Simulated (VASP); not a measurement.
# HfN in VASP: notebook

HfN is run at these levels: r2SCAN; tasks: single point.

Everything below comes from runs of VASP 6.6.1. Logs are shortened: lines on timing, memory, paths and dates and some standing lists are left out, and cuts for length are marked.

### Step 1. The cell of the first run

The cell holds a slab with vacuum, 6 atoms: a = 3.200 Å, b = 3.200 Å, c = 20.526 Å, α = 90.00°, β = 90.00°, γ = 90.00°.

### Step 2. Single point, r2SCAN

Input file POSCAR:

```
HfN
1.0
    3.2000541873      0.0000000000      0.0000000000
    0.0000000000      3.2000541873      0.0000000000
    0.0000000000      0.0000000000     20.5256000000
Hf N
3 3
Direct
    0.2500000000      0.2500000000      0.3897581549
    0.7500000000      0.7500000000      0.5000000000
    0.2500000000      0.2500000000      0.6102418451
    0.7500000000      0.7500000000      0.3897581549
    0.2500000000      0.2500000000      0.5000000000
    0.7500000000      0.7500000000      0.6102418451
```

Input file INCAR.step1:

```
SYSTEM = HfN
PREC = Accurate ; ENCUT = 520
ISMEAR = -1 ; SIGMA = 0.1
LREAL = .False. ; LASPH = .True.
NELM = 100 ; LDIPOL = .True.
IDIPOL = 3 ; DIPOL = 0.5 0.5 0.500
NBANDS = 32 ; GGA = PE
ALGO = Normal ; EDIFF = 1E-4
LWAVE = .True. ; LCHARG = .False.
```

Input file INCAR.step2:

```
SYSTEM = HfN
PREC = Accurate ; ENCUT = 520
EDIFF = 1E-6 ; ISMEAR = -1
SIGMA = 0.1 ; LREAL = .False.
LASPH = .True. ; NELM = 100
ALGO = Normal ; ISIF = 2
LWAVE = .False. ; LCHARG = .True.
LDIPOL = .True. ; IDIPOL = 3
DIPOL = 0.5 0.5 0.500 ; METAGGA = R2SCAN
LMIXTAU = .True. ; LELF = .True.
LVHAR = .True. ; LVACPOTAV = .True.
NBANDS = 32 ; ISTART = 1
```

Input file KPOINTS:

```
regular mesh
0
Gamma
  13 13 1
  0 0 0
```

Potentials or basis: VASP PAW PBE potentials, release 64 (Hf_pv, N).

Launch:

```sh
$ cat potpaw_PBE.64/Hf_pv/POTCAR potpaw_PBE.64/N/POTCAR > POTCAR
$ cp INCAR.step1 INCAR
$ mpirun -np 1 vasp_std > vasp.out
$ cp INCAR.step2 INCAR
$ mpirun -np 1 vasp_std > vasp.out
```

OUTCAR:

```text
SYSTEM = HfN
   PREC = Accurate
   ENCUT = 520
   EDIFF = 1E-6
   ISMEAR = -1
   LREAL = .False.
   LASPH = .True.
   NELM = 100
   ISIF = 2
   METAGGA = R2SCAN
   ISTART = 1

 ion  position               nearest neighbor table
   1  0.250  0.250  0.390-   5 2.26   4 2.26   4 2.26   4 2.26   4 2.26   2 3.20   2 3.20   2 3.20
                             2 3.20
   2  0.750  0.750  0.500-   4 2.26   6 2.26   5 2.26   5 2.26   5 2.26   5 2.26   3 3.20   3 3.20
                             1 3.20   3 3.20   1 3.20   1 3.20   3 3.20   1 3.20
   3  0.250  0.250  0.610-   5 2.26   6 2.26   6 2.26   6 2.26   6 2.26   2 3.20   2 3.20   2 3.20
                             2 3.20
   4  0.750  0.750  0.390-   2 2.26   1 2.26   1 2.26   1 2.26   1 2.26
   5  0.250  0.250  0.500-   1 2.26   3 2.26   2 2.26   2 2.26   2 2.26   2 2.26
   6  0.750  0.750  0.610-   2 2.26   3 2.26   3 2.26   3 2.26   3 2.26

  LATTYP: Found a simple tetragonal cell.
 ALAT       =     3.2000541873
 C/A-ratio  =     6.4141413859

  Lattice vectors:

 A1 = (   3.2000541873,   0.0000000000,   0.0000000000)
 A2 = (   0.0000000000,   3.2000541873,   0.0000000000)
 A3 = (   0.0000000000,   0.0000000000,  20.5256000000)

Analysis of symmetry for initial positions (statically):
=====================================================================
 Subroutine PRICEL returns:
 Original cell was already a primitive cell.

 Routine SETGRP: Setting up the symmetry group for a
 simple tetragonal supercell.

 Subroutine GETGRP returns: Found 16 space group operations
 (whereof  4 operations were pure point group operations)
 out of a pool of 16 trial point group operations.

The static configuration has the point symmetry C_2v.
 The point group associated with its full space group is D_4h.

Analysis of symmetry for dynamics (positions and initial velocities):
=====================================================================
 Subroutine PRICEL returns:
 Original cell was already a primitive cell.

 Routine SETGRP: Setting up the symmetry group for a
 simple tetragonal supercell.

 Subroutine GETGRP returns: Found 16 space group operations
 (whereof  4 operations were pure point group operations)
 out of a pool of 16 trial point group operations.

The dynamic configuration has the point symmetry C_2v.
 The point group associated with its full space group is D_4h.

 Subroutine INISYM returns: Found 16 space group operations
 (whereof  4 operations are pure point group operations),
 and found     1 'primitive' translations

----------------------------------------------------------------------------------------

                                     Primitive cell

  volume of cell :     210.1893

  direct lattice vectors                    reciprocal lattice vectors
     3.200054187  0.000000000  0.000000000     0.312494708  0.000000000  0.000000000
     0.000000000  3.200054187  0.000000000     0.000000000  0.312494708  0.000000000
     0.000000000  0.000000000 20.525600000     0.000000000  0.000000000  0.048719648

  length of vectors
     3.200054187  3.200054187 20.525600000     0.312494708  0.312494708  0.048719648

  position of ions in fractional coordinates (direct lattice)
     0.250000000  0.250000000  0.389758155
     0.750000000  0.750000000  0.500000000
     0.250000000  0.250000000  0.610241845
     0.750000000  0.750000000  0.389758155
     0.250000000  0.250000000  0.500000000
     0.750000000  0.750000000  0.610241845

  ion indices of the primitive-cell ions
   primitive index   ion index
                 1           1
                 2           2
                 3           3
                 4           4
                 5           5
                 6           6

----------------------------------------------------------------------------------------

 KPOINTS: regular mesh

Automatic generation of k-mesh.
 Grid dimensions read from file:
 generate k-points for:   13   13    1

 Generating k-lattice:

  Cartesian coordinates                     Fractional coordinates (reciprocal lattice)
     0.024038054  0.000000000  0.000000000     0.076923077  0.000000000  0.000000000
     0.000000000  0.024038054  0.000000000     0.000000000  0.076923077  0.000000000
     0.000000000  0.000000000  0.048719648     0.000000000  0.000000000  1.000000000

  Length of vectors
     0.024038054  0.024038054  0.048719648

  Shift w.r.t. Gamma in fractional coordinates (k-lattice)
     0.000000000  0.000000000  0.000000000

 Subroutine IBZKPT returns following result:
 ===========================================

 Found     28 irreducible k-points:

 Following reciprocal coordinates:
            Coordinates               Weight
  0.000000  0.000000  0.000000      1.000000
  0.076923  0.000000  0.000000      4.000000
  0.153846  0.000000  0.000000      4.000000
  0.230769  0.000000  0.000000      4.000000
  0.307692  0.000000  0.000000      4.000000
  0.384615  0.000000  0.000000      4.000000
[... 16 lines left out ...]
  0.307692  0.307692  0.000000      4.000000
  0.384615  0.307692  0.000000      8.000000
 [... further k-points ...]
   k-points           NKPTS =     28   k-points in BZ     NKDIM =     28   number of bands    NBANDS=     32
   number of dos      NEDOS =    301   number of ions     NIONS =      6
   total plane-waves  NPLWV =  92160
   dimension x,y,z NGX =    24 NGY =   24 NGZ =  160
   dimension x,y,z NGXF=    48 NGYF=   48 NGZF=  320
   ions per type =               3   3
   NGX,Y,Z   is equivalent  to a cutoff of  12.47, 12.47, 12.96 a.u.
   NGXF,Y,Z  is equivalent  to a cutoff of  24.94, 24.94, 25.92 a.u.
 SYSTEM =  HfN
   PREC   = accura    normal or accurate (medium, high low for compatibility)
   ISTART =      1    job   : 0-new  1-cont  2-samecut
   ICHARG =      0    charge: 1-file 2-atom 10-const
   ISPIN  =      1    spin polarized calculation?
   LNONCOLLINEAR =      F non collinear calculations
   LSORBIT =      F    spin-orbit coupling
   LASPH  =      T    aspherical Exc in radial PAW
   ENCUT  =  520.0 eV  38.22 Ry    6.18 a.u.   5.95  5.95 38.16*2*pi/ulx,y,z
   NELM   =    100;   NELMIN=  2; NELMDL=  0     # of ELM steps
   EDIFF  = 0.1E-05   stopping-criterion for ELM
   LREAL  =      F    real-space projection
   EDIFFG = 0.1E-04   stopping-criterion for IOM
   NSW    =      0    number of steps for IOM
   IBRION =     -1    ionic relax: 0-MD 1-quasi-New 2-CG
   NFREE  =      0    steps in history (QN), initial steepest desc. (CG)
   ISIF   =      2    stress and relaxation
   ISYM   =      2    0-nonsym 1-usesym 2-fastsym
   POTIM  = 0.5000    time-step for ionic-motion
   TEBEG  =    0.0;   TEEND  =   0.0 temperature during run
   PSTRESS=    0.0 pullay stress
   NELECT =      45.0000    total number of electrons
   NUPDOWN=      -1.0000    fix difference up-down
   EMIN   =  10.00;   EMAX   =-10.00  energy-range for DOS
   EFERMI =   0.00;   METHOD = LEGACY
   ISMEAR =    -1;   SIGMA  =   0.10  broadening in eV -4-tet -1-fermi 0-gaus
   EFERMI_NEDOS =   21; number of points for ismear=-14 and -15
   IALGO  =     38    algorithm
   IMIX   =      4    mixing-type and parameters
     AMIX     =   0.40;   BMIX     =  1.00
     AMIX_MAG =   1.60;   BMIX_MAG =  1.00
  volume/ion in A,a.u.               =      35.03       236.40
  Fermi-wavevector in a.u.,A,eV,Ry     =   0.979360  1.850721 13.049962  0.959145
  Thomas-Fermi vector in A             =   2.110207
   LORBIT       =      0    0 simple, 1 ext, 2 COOP (PROOUT), +10 PAW based schemes
   METAGGA = R2SCAN    functional components
   LHFCALC =     F    Hartree Fock is set to
   AEXX    =    0.0000 exact exchange contribution
   IVDW    =     0    specifies the selected vdW correction
   LEPSILON=     F    determine dielectric tensor
   LRPA    =     F    only Hartree local field effects (RPA)
 non-spin polarized calculation
  energy-cutoff  :      520.00
  volume of cell :      210.19
 maximum number of plane-waves:      5708
 NGX is ok and might be reduce to    24
   NGX = 11   NGY = 11   NGZ = 77

 number of electron      44.9999993 magnetization

 dipolmoment           0.000000      0.000000      0.000000 electrons x Angstroem

 Free energy of the ion-electron system (eV)
  ---------------------------------------------------
  ext. energy  EPLUGINS =         0.00000000
  ---------------------------------------------------
  free energy    TOTEN  =      -172.28787263 eV

  energy without entropy =     -172.20736509  energy(sigma->0) =     -172.24761886

 E-fermi :   0.9517     XC(G=0):  -5.5809

 val. band max:        0.9469174588   @ k =   0.2308   0.0769   0.0000
 cond. band min:       1.0065421422   @ k =   0.1538   0.0000   0.0000
 fundamental gap:      0.0596246835
 Fermi energy:         0.9516661976

 k-point     1 :       0.0000    0.0000    0.0000
  band No.  band energies     occupation
      1     -32.6090      2.00000
      2     -32.5361      2.00000
      3     -32.0697      2.00000
      4     -32.0697      2.00000
      5     -32.0406      2.00000
      6     -32.0406      2.00000
[... 24 lines left out ...]
     31       3.5526      0.00000
     32       3.6635      0.00000

 k-point     2 :       0.0769    0.0000    0.0000
  band No.  band energies     occupation
      1     -32.6028      2.00000
      2     -32.5396      2.00000
      3     -32.0969      2.00000
      4     -32.0828      2.00000
      5     -32.0646      2.00000
      6     -32.0369      2.00000
[... 24 lines left out ...]
     31       3.6107      0.00000
     32       3.7722      0.00000
[... 733 lines left out ...]
     31       4.9203      0.00000
     32       4.9647      0.00000

 k-point    24 :       0.3846    0.3077    0.0000
  band No.  band energies     occupation
      1     -32.5411      2.00000
      2     -32.4623      2.00000
      3     -32.4284      2.00000
      4     -32.4263      2.00000
      5     -32.3281      2.00000
      6     -32.2922      2.00000
[... 24 lines left out ...]
     31       5.2268      0.00000
     32       5.4611      0.00000

 [... further k-points ...]

------------------------ aborting loop because EDIFF is reached ----------------------------------------

  FORCE on cell =-STRESS in cart. coord.  units (eV):
  Direction    XX          YY          ZZ          XY          YZ          ZX
  --------------------------------------------------------------------------------------
  -------------------------------------------------------------------------------------
  Total       -7.9068430     -7.9068430     -3.0914985     -0.0000000      0.0000000      0.0000000
  in kB      -60.2702751    -60.2702751    -23.5650897     -0.0000000      0.0000000      0.0000000
  external PRESSURE =     -48.0352133 kB  Pullay stress =       0.0000000 kB

 VOLUME and BASIS-vectors are now :
 -----------------------------------------------------------------------------
  energy-cutoff  :      520.00
  volume of cell :      210.19
      direct lattice vectors                 reciprocal lattice vectors
     3.200054187  0.000000000  0.000000000     0.312494708  0.000000000  0.000000000
     0.000000000  3.200054187  0.000000000     0.000000000  0.312494708  0.000000000
     0.000000000  0.000000000 20.525600000     0.000000000  0.000000000  0.048719648

 POSITION                                       TOTAL-FORCE (eV/Angst)
 -----------------------------------------------------------------------------------
      0.80001      0.80001      8.00002         0.000000     -0.000000      1.484214
      2.40004      2.40004     10.26280        -0.000000      0.000000      0.000000
      0.80001      0.80001     12.52558        -0.000000      0.000000     -1.484214
      2.40004      2.40004      8.00002        -0.000000     -0.000000     -0.812176
      0.80001      0.80001     10.26280         0.000000      0.000000      0.000000
      2.40004      2.40004     12.52558         0.000000     -0.000000      0.812176
 -----------------------------------------------------------------------------------
    total drift:                                0.000000      0.000000      0.000000

  FREE ENERGIE OF THE ION-ELECTRON SYSTEM (eV)
  ---------------------------------------------------
  free  energy   TOTEN  =      -172.2878726268 eV

  energy  without entropy=     -172.2073650880  energy(sigma->0) =     -172.24761886

 vacuum level on the upper side and lower side of the slab         3.925         3.925
```

It took 19 min on 1 thread of Intel Xeon 8481C, shared host; peak memory 0.43 GiB.

Results:

```
Free energy            : -172.2879 eV
Largest force          : 1.484 eV/Å
Band gap on the k mesh : zero (an odd number of electrons rules out a gap without spin polarisation)
```

Forces in eV/Å, atoms in the order of the input:
```
Hf   0.000  0.000  1.484
Hf   0.000  0.000  0.000
Hf   0.000  0.000 -1.484
N    0.000  0.000 -0.812
N    0.000  0.000  0.000
N    0.000  0.000  0.812
```

Caveat: the PAW data sets were made with another functional, which shifts forces and pressure a little; spin-orbit coupling is left out, which moves the levels of the heavy elements; an odd number of electrons without spin polarisation forces a metal; a magnetic or distorted state may lie lower.

### Step 3. Single point, r2SCAN

This run uses another cell than the first one.

Input file POSCAR:

```
HfN
1.0
    3.2000541873      0.0000000000      0.0000000000
    0.0000000000      3.2000541873      0.0000000000
    0.0000000000      0.0000000000     15.7053000000
Hf N
3 3
Direct
    0.2500000000      0.2500000000      0.3641500410
    0.7500000000      0.7500000000      0.5000000035
    0.2500000000      0.2500000000      0.6358498133
    0.7500000000      0.7500000000      0.3502010577
    0.2500000000      0.2500000000      0.4999999391
    0.7500000000      0.7500000000      0.6497989423
```

Input file INCAR.step1:

```
PREC = Accurate
ENCUT = 580
ISMEAR = -1
SIGMA = 0.1
LREAL = F
LASPH = T
NELM = 120
LDIPOL = T
IDIPOL = 3
DIPOL = 0.5 0.5 0.500
NBANDS = 32
GGA = PE
ALGO = Normal
EDIFF = 1E-5
LWAVE = T
LCHARG = F
GGA_COMPAT = F
NELMDL = -8
```

Input file INCAR.step2:

```
PREC = Accurate
ENCUT = 580
EDIFF = 1E-6
ISMEAR = -1
SIGMA = 0.1
LREAL = F
LASPH = T
NELM = 120
ALGO = Normal
ISIF = 2
LWAVE = F
LCHARG = T
LDIPOL = T
IDIPOL = 3
DIPOL = 0.5 0.5 0.500
METAGGA = R2SCAN
LMIXTAU = T
LELF = T
LVHAR = T
LVACPOTAV = T
NBANDS = 32
ISTART = 1
GGA_COMPAT = F
```

Input file KPOINTS:

```
regular mesh
0
Gamma
  13 13 1
```

Potentials or basis: VASP PAW PBE potentials, release 64 (Hf_pv, N).

Launch:

```sh
$ cat potpaw_PBE.64/Hf_pv/POTCAR potpaw_PBE.64/N/POTCAR > POTCAR
$ cp INCAR.step1 INCAR
$ mpirun -np 1 vasp_std > vasp.out
$ cp INCAR.step2 INCAR
$ mpirun -np 1 vasp_std > vasp.out
```

It took 9.8 min on 1 thread of Oxide Virtual Turin-like, shared host; peak memory 0.39 GiB.

The run converged. Its results:

* Free energy: -172.5982 eV
* Largest force: 0.078 eV/Å
* Band gap on the k mesh: zero (an odd number of electrons rules out a gap without spin polarisation)

Forces on the atoms (eV/Å):
```
Hf   0.000  0.000  0.078
Hf   0.000  0.000  0.000
Hf   0.000  0.000 -0.078
N    0.000  0.000  0.074
N    0.000  0.000  0.000
N    0.000  0.000 -0.074
```

Levels at points of the mesh, in eV from the Fermi level:
```tsv
k point	band 21	band 22	band 23	band 24	band 25	band 26
(0.00, 0.00, 0.00)	-2.98	-2.98	-2.11	-0.53	-0.05	0.27
```

Caveat: the PAW data sets were made with another functional, which shifts forces and pressure a little; spin-orbit coupling is left out, which moves the levels of the heavy elements; an odd number of electrons without spin polarisation forces a metal; a magnetic or distorted state may lie lower.

The gap in the log of VASP goes by the Fermi energy; the results here count the filled bands.